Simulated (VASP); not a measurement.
Input of a VASP 6.6.1 run:

The input INCAR:

```
SYSTEM = H13O6F
ALGO = Normal
EDIFF = 1E-6
ENCUT = 520
GGA = PE
GGA_COMPAT = .FALSE.
ISIF = 2
ISMEAR = -1
IVDW = 12
LASPH = .TRUE.
LCHARG = .FALSE.
LREAL = .FALSE.
LWAVE = .FALSE.
NBANDS = 44
NELM = 120
PREC = Accurate
SIGMA = 0.05
```

Contents of KPOINTS:

```
k-points
0
G
  1 1 1
  0 0 0
```

File POSCAR:

```
H13O6F
1.0
    6.2359480000      0.0000000000      0.0000000000
    0.0000000000      6.2359480000      0.0000000000
    0.0000000000      0.0000000000      6.2359480000
O H F
6 13 1
Direct
    0.3367892099      0.1636960411      0.6181578166
    0.8211421904      0.6048158195      0.4412480669
    0.5891646306      0.2316408026      0.2704961619
    0.2574428138      0.3781943018      0.0554366393
    0.8625793544      0.3924824261      0.8410589697
    0.4758057636      0.6412978428      0.7396148910
    0.2749381489      0.3085817906      0.6368718918
    0.4264307528      0.1524066589      0.4844010887
    0.9224419447      0.6787420293      0.3423537207
    0.7205961307      0.5174513963      0.3558400423
    0.4762708092      0.2791556312      0.1687634342
    0.7122253104      0.1871086802      0.1779360572
    0.1005300237      0.3731750169      0.0011706320
    0.3358751548      0.4730796344     -0.0371395015
    0.8694588217      0.4402217594      0.6804418510
    0.7936884657      0.2518141588      0.8493816818
    0.4999720973      0.7735952898      0.8151126340
    0.5836161559      0.6219583614      0.6417789244
    0.4647408862      0.1287855511      0.7561320268
    0.6063071725      0.0574411461      0.8464631200
```

Potentials or basis: VASP PAW PBE potentials, release 64 (O, H, F).

The run is started by

```bash
$ cat potpaw_PBE.64/O/POTCAR potpaw_PBE.64/H/POTCAR potpaw_PBE.64/F/POTCAR > POTCAR
$ mpirun -np 1 vasp_gam > vasp.out
```

(1) Predict the dispersion energy per atom.

(2) Estimate the largest force.

(3) What does it give for the pressure?

Results:

(1) -0.029 eV.

(2) 4.136 eV/Å.

(3) -0.3 GPa.

Caveat: the k points lie up to 1.01 Å⁻¹ apart, too coarse for converged energies, forces and pressures; the atoms stand as in a frame of molecular dynamics.

Cost: the PBE+D3(BJ) single point behind this (20 atoms in its input) took 26 s of wall time on one MPI rank of Intel Xeon (Emerald Rapids). The host was shared with other jobs, which can slow a run.
